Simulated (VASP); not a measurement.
# NiH3 (Pmmm) in VASP: single point with PBE

Aim: the single point of NiH3 with PBE.

All numbers are computed with VASP 6.6.1; they aren't measurements. Logs are shortened: lines on timing, memory, paths and dates and some standing lists are left out, and cuts for length are marked.

**1. The cell of the first run**

The typed cell holds 4 atoms: a = 2.609 Å, b = 2.606 Å, c = 3.324 Å, α = 90.00°, β = 90.00°, γ = 90.00°.

The cell was generated, and may not be a known phase.

**2. Single point, PBE, collinear spin, ferromagnetic start**

Input file INCAR:

```
ALGO = Normal ; EDIFF = 1E-6
ENCUT = 600 ; GGA = PE
GGA_COMPAT = F ; ISIF = 2
ISMEAR = 0 ; ISPIN = 2
LASPH = T ; LCHARG = T
LELF = T ; LMAXMIX = 4
LORBIT = 11 ; LREAL = F
LVHAR = T ; LWAVE = F
MAGMOM = 2 0 0 0 ; NBANDS = 18
NELM = 200 ; PREC = Accurate
SIGMA = 0.15
```

Input file KPOINTS:

```
k-points
0
Gamma
  6 4 3
```

Input file POSCAR:

```
NiH3
1.0
    2.6094920946      0.0000000000      0.0000000000
    0.0000000000      2.6059282736      0.0000000000
    0.0000000000      0.0000000000      3.3241736410
Ni H
1 3
Direct
    0.0000000000      0.0000000000      0.0000000000
    0.0000000000      0.0000000000      0.5000000000
    0.5000000000      0.5000000000      0.8512798390
    0.5000000000      0.5000000000      0.1487201610
```

Potentials or basis: VASP PAW PBE potentials, release 64 (Ni, H).

On the command line:

```
> cat potpaw_PBE.64/Ni/POTCAR potpaw_PBE.64/H/POTCAR > POTCAR
> mpirun -np 1 vasp_std > vasp.out
```

OUTCAR:

```text
EDIFF = 1E-6
   ENCUT = 600
   GGA = PE
   ISIF = 2
   ISMEAR = 0
   ISPIN = 2
   LASPH = T
   LORBIT = 11
   LREAL = F
   NELM = 200
   PREC = Accurate

 ion  position               nearest neighbor table
   1  0.000  0.000  0.000-   2 1.66   2 1.66   4 1.91   3 1.91   3 1.91   4 1.91   3 1.91   4 1.91
                             3 1.91   4 1.91
   2  0.000  0.000  0.500-   1 1.66   1 1.66
   3  0.500  0.500  0.851-   1 1.91   1 1.91   1 1.91   1 1.91
   4  0.500  0.500  0.149-   1 1.91   1 1.91   1 1.91   1 1.91

  LATTYP: Found a simple orthorhombic cell.
 ALAT       =     2.6059282736
 B/A-ratio  =     1.0013675822
 C/A-ratio  =     1.2756197761

  Lattice vectors:

 A1 = (   0.0000000000,  -2.6059282736,   0.0000000000)
 A2 = (   2.6094920946,   0.0000000000,   0.0000000000)
 A3 = (   0.0000000000,   0.0000000000,   3.3241736410)

Analysis of symmetry for initial positions (statically):
=====================================================================
 Subroutine PRICEL returns:
 Original cell was already a primitive cell.

 Routine SETGRP: Setting up the symmetry group for a
 simple orthorhombic supercell.

 Subroutine GETGRP returns: Found  8 space group operations
 (whereof  8 operations were pure point group operations)
 out of a pool of  8 trial point group operations.

The static configuration has the point symmetry D_2h.

Analysis of symmetry for dynamics (positions and initial velocities):
=====================================================================
 Subroutine PRICEL returns:
 Original cell was already a primitive cell.

 Routine SETGRP: Setting up the symmetry group for a
 simple orthorhombic supercell.

 Subroutine GETGRP returns: Found  8 space group operations
 (whereof  8 operations were pure point group operations)
 out of a pool of  8 trial point group operations.

The dynamic configuration has the point symmetry D_2h.

Analysis of structural, dynamic, and magnetic symmetry:
=====================================================================
 Subroutine PRICEL returns:
 Original cell was already a primitive cell.

 Routine SETGRP: Setting up the symmetry group for a
 simple orthorhombic supercell.

 Subroutine GETGRP returns: Found  8 space group operations
 (whereof  8 operations were pure point group operations)
 out of a pool of  8 trial point group operations.

The overall configuration has the point symmetry D_2h.

 Subroutine INISYM returns: Found  8 space group operations
 (whereof  8 operations are pure point group operations),
 and found     1 'primitive' translations

----------------------------------------------------------------------------------------

                                     Primitive cell

  volume of cell :      22.6049

  direct lattice vectors                    reciprocal lattice vectors
     2.609492095  0.000000000  0.000000000     0.383216336  0.000000000  0.000000000
     0.000000000  2.605928274  0.000000000     0.000000000  0.383740416  0.000000000
     0.000000000  0.000000000  3.324173641     0.000000000  0.000000000  0.300826644

  length of vectors
     2.609492095  2.605928274  3.324173641     0.383216336  0.383740416  0.300826644

  position of ions in fractional coordinates (direct lattice)
     0.000000000  0.000000000  0.000000000
     0.000000000  0.000000000  0.500000000
     0.500000000  0.500000000  0.851279839
     0.500000000  0.500000000  0.148720161

  ion indices of the primitive-cell ions
   primitive index   ion index
                 1           1
                 2           2
                 3           3
                 4           4

----------------------------------------------------------------------------------------

 KPOINTS: k-points

Automatic generation of k-mesh.
 Grid dimensions read from file:
 generate k-points for:    6    4    3

 Generating k-lattice:

  Cartesian coordinates                     Fractional coordinates (reciprocal lattice)
     0.063869389  0.000000000  0.000000000     0.166666667  0.000000000  0.000000000
     0.000000000  0.095935104  0.000000000     0.000000000  0.250000000  0.000000000
     0.000000000  0.000000000  0.100275548     0.000000000  0.000000000  0.333333333

  Length of vectors
     0.063869389  0.095935104  0.100275548

  Shift w.r.t. Gamma in fractional coordinates (k-lattice)
     0.000000000  0.000000000  0.000000000

 Subroutine IBZKPT returns following result:
 ===========================================

 Found     24 irreducible k-points:

 Following reciprocal coordinates:
            Coordinates               Weight
  0.000000  0.000000  0.000000      1.000000
  0.166667  0.000000  0.000000      2.000000
  0.333333  0.000000  0.000000      2.000000
  0.500000  0.000000  0.000000      1.000000
  0.000000  0.250000  0.000000      2.000000
  0.166667  0.250000  0.000000      4.000000
[... 16 lines left out ...]
  0.333333  0.500000  0.333333      4.000000
  0.500000  0.500000  0.333333      2.000000
   k-points           NKPTS =     24   k-points in BZ     NKDIM =     24   number of bands    NBANDS=     18
   number of dos      NEDOS =    301   number of ions     NIONS =      4
   total plane-waves  NPLWV =  16128
   dimension x,y,z NGX =    24 NGY =   24 NGZ =   28
   dimension x,y,z NGXF=    48 NGYF=   48 NGZF=   56
   ions per type =               1   3
   NGX,Y,Z   is equivalent  to a cutoff of  15.29, 15.31, 14.00 a.u.
   NGXF,Y,Z  is equivalent  to a cutoff of  30.58, 30.62, 28.01 a.u.
 SYSTEM =  unknown system
   PREC   = accura    normal or accurate (medium, high low for compatibility)
   ISTART =      0    job   : 0-new  1-cont  2-samecut
   ICHARG =      2    charge: 1-file 2-atom 10-const
   ISPIN  =      2    spin polarized calculation?
   LNONCOLLINEAR =      F non collinear calculations
   LSORBIT =      F    spin-orbit coupling
   LASPH  =      T    aspherical Exc in radial PAW
   ENCUT  =  600.0 eV  44.10 Ry    6.64 a.u.   5.21  5.20  6.64*2*pi/ulx,y,z
   NELM   =    200;   NELMIN=  2; NELMDL= -5     # of ELM steps
   EDIFF  = 0.1E-05   stopping-criterion for ELM
   LREAL  =      F    real-space projection
   EDIFFG = 0.1E-04   stopping-criterion for IOM
   NSW    =      0    number of steps for IOM
   IBRION =     -1    ionic relax: 0-MD 1-quasi-New 2-CG
   NFREE  =      0    steps in history (QN), initial steepest desc. (CG)
   ISIF   =      2    stress and relaxation
   ISYM   =      2    0-nonsym 1-usesym 2-fastsym
   POTIM  = 0.5000    time-step for ionic-motion
   TEBEG  =    0.0;   TEEND  =   0.0 temperature during run
   PSTRESS=    0.0 pullay stress
   NELECT =      13.0000    total number of electrons
   NUPDOWN=      -1.0000    fix difference up-down
   EMIN   =  10.00;   EMAX   =-10.00  energy-range for DOS
   EFERMI =   0.00;   METHOD = LEGACY
   ISMEAR =     0;   SIGMA  =   0.15  broadening in eV -4-tet -1-fermi 0-gaus
   EFERMI_NEDOS =   21; number of points for ismear=-14 and -15
   IALGO  =     38    algorithm
   IMIX   =      4    mixing-type and parameters
     AMIX     =   0.40;   BMIX     =  1.00
     AMIX_MAG =   1.60;   BMIX_MAG =  1.00
  volume/ion in A,a.u.               =       5.65        38.14
  Fermi-wavevector in a.u.,A,eV,Ry     =   1.361409  2.572690 25.217501  1.853434
  Thomas-Fermi vector in A             =   2.487987
   LORBIT       =     11    0 simple, 1 ext, 2 COOP (PROOUT), +10 PAW based schemes
   GGA     = PE    functional components
   LHFCALC =     F    Hartree Fock is set to
   AEXX    =    0.0000 exact exchange contribution
   IVDW    =     0    specifies the selected vdW correction
   LEPSILON=     F    determine dielectric tensor
   LRPA    =     F    only Hartree local field effects (RPA)
 spin polarized calculation
 Gauss-broadening in eV      SIGMA  =   0.15
  energy-cutoff  :      600.00
  volume of cell :       22.60
 maximum number of plane-waves:       765
 NGX is ok and might be reduce to    24

 number of electron      13.0000002 magnetization       0.0057691

 number of electron      13.0000002 magnetization      -0.0002270

 Free energy of the ion-electron system (eV)
  ---------------------------------------------------
  ext. energy  EPLUGINS =         0.00000000
  ---------------------------------------------------
  free energy    TOTEN  =       -14.03835890 eV

  energy without entropy =      -14.02286142  energy(sigma->0) =      -14.03061016

 E-fermi :   5.2490     XC(G=0): -11.2644

 val. band max:        5.2155029866   @ k =   0.3333   0.5000   0.3333
 cond. band min:       5.2907371570   @ k =   0.3333   0.2500   0.3333
 fundamental gap:      0.0752341704
 Fermi energy:         5.2489551015

 spin component 1

 k-point     1 :       0.0000    0.0000    0.0000
  band No.  band energies     occupation
      1      -7.7141      1.00000
      2      -0.4719      1.00000
      3       2.0806      1.00000
      4       3.8891      1.00000
      5       3.8929      1.00000
      6       4.1199      1.00000
[... 10 lines left out ...]
     17      31.2339      0.00000
     18      32.9821      0.00000

 k-point     2 :       0.1667    0.0000    0.0000
  band No.  band energies     occupation
      1      -7.1688      1.00000
      2      -0.3421      1.00000
      3       2.1954      1.00000
      4       3.2656      1.00000
      5       3.8812      1.00000
      6       3.9192      1.00000
[... 10 lines left out ...]
     17      30.7594      0.00000
     18      33.3323      0.00000
[... 442 lines left out ...]
 k-point    24 :       0.5000    0.5000    0.3333
  band No.  band energies     occupation
      1      -3.8993      1.00000
      2       2.1437      1.00000
      3       2.6619      1.00000
      4       2.6672      1.00000
      5       4.7221      1.00000
      6       5.6940      0.00001
[... 10 lines left out ...]
     17      31.9178      0.00000
     18      39.4853      0.00000
 Fermi energy:         5.2489551015

 spin component 2

 k-point     1 :       0.0000    0.0000    0.0000
  band No.  band energies     occupation
      1      -7.7141      1.00000
      2      -0.4721      1.00000
      3       2.0802      1.00000
      4       3.8889      1.00000
      5       3.8928      1.00000
      6       4.1198      1.00000
[... 10 lines left out ...]
     17      31.2341      0.00000
     18      32.9826      0.00000

 k-point     2 :       0.1667    0.0000    0.0000
  band No.  band energies     occupation
      1      -7.1688      1.00000
      2      -0.3423      1.00000
      3       2.1951      1.00000
      4       3.2655      1.00000
      5       3.8810      1.00000
      6       3.9191      1.00000
[... 10 lines left out ...]
     17      30.7594      0.00000
     18      33.3323      0.00000
[... 442 lines left out ...]
 k-point    24 :       0.5000    0.5000    0.3333
  band No.  band energies     occupation
      1      -3.8995      1.00000
      2       2.1435      1.00000
      3       2.6618      1.00000
      4       2.6671      1.00000
      5       4.7216      1.00000
      6       5.6937      0.00001
[... 10 lines left out ...]
     17      31.9180      0.00000
     18      39.4854      0.00000

------------------------ aborting loop because EDIFF is reached ----------------------------------------

  FORCE on cell =-STRESS in cart. coord.  units (eV):
  Direction    XX          YY          ZZ          XY          YZ          ZX
  --------------------------------------------------------------------------------------
  -------------------------------------------------------------------------------------
  Total        0.0677292      0.0062633      0.0442215      0.0000000      0.0000000      0.0000000
  in kB        4.8004747      0.4439305      3.1343087      0.0000000      0.0000000      0.0000000
  external PRESSURE =       2.7929046 kB  Pullay stress =       0.0000000 kB

 VOLUME and BASIS-vectors are now :
 -----------------------------------------------------------------------------
  energy-cutoff  :      600.00
  volume of cell :       22.60
      direct lattice vectors                 reciprocal lattice vectors
     2.609492095  0.000000000  0.000000000     0.383216336  0.000000000  0.000000000
     0.000000000  2.605928274  0.000000000     0.000000000  0.383740416  0.000000000
     0.000000000  0.000000000  3.324173641     0.000000000  0.000000000  0.300826644

 POSITION                                       TOTAL-FORCE (eV/Angst)
 -----------------------------------------------------------------------------------
      0.00000      0.00000      0.00000        -0.000000      0.000000      0.000000
      0.00000      0.00000      1.66209        -0.000000      0.000000      0.000000
      1.30475      1.30296      2.82980         0.000000      0.000000      0.010942
      1.30475      1.30296      0.49437        -0.000000      0.000000     -0.010942
 -----------------------------------------------------------------------------------
    total drift:                                0.000000      0.000000     -0.000000

  FREE ENERGIE OF THE ION-ELECTRON SYSTEM (eV)
  ---------------------------------------------------
  free  energy   TOTEN  =       -14.0383589025 eV

  energy  without entropy=      -14.0228614183  energy(sigma->0) =      -14.03061016

 total charge

# of ion       s       p       d       tot
------------------------------------------
    1        0.404   0.504   8.509   9.417
    2        0.524   0.018   0.000   0.542
    3        0.477   0.038   0.000   0.515
    4        0.477   0.038   0.000   0.515
--------------------------------------------------
tot          1.881   0.599   8.509  10.988

 magnetization (x)

# of ion       s       p       d       tot
------------------------------------------
    1        0.000  -0.000  -0.000  -0.000
    2       -0.000  -0.000   0.000  -0.000
    3       -0.000   0.000   0.000  -0.000
    4       -0.000   0.000   0.000  -0.000
--------------------------------------------------
tot         -0.000  -0.000  -0.000  -0.000
```

Run time: 45 s. Hardware: 1 thread of Intel Xeon 8259CL, shared host; peak memory 0.16 GiB.

Results:

```yaml
Free_energy: -14.0384 eV
Pressure: 0.3 GPa
Largest_force: 0.011 eV/Å
Net_moment: 0.00 μB per cell
Valence_electrons_inside_the_program's_atomic_spheres: Ni 9.42; H 0.54, 0.52 (each value once)
```

Forces in eV/Å, atoms in the order of the input:
```
Ni   0.000  0.000  0.000
H    0.000  0.000  0.000
H    0.000  0.000  0.011
H    0.000  0.000 -0.011
```

Stress tensor (GPa, compression positive):
```
0.48 0.00 0.00
0.00 0.04 0.00
0.00 0.00 0.31
```

Caveat: the k points lie up to 0.63 Å⁻¹ apart; the moments typed at the start vanished in this run.
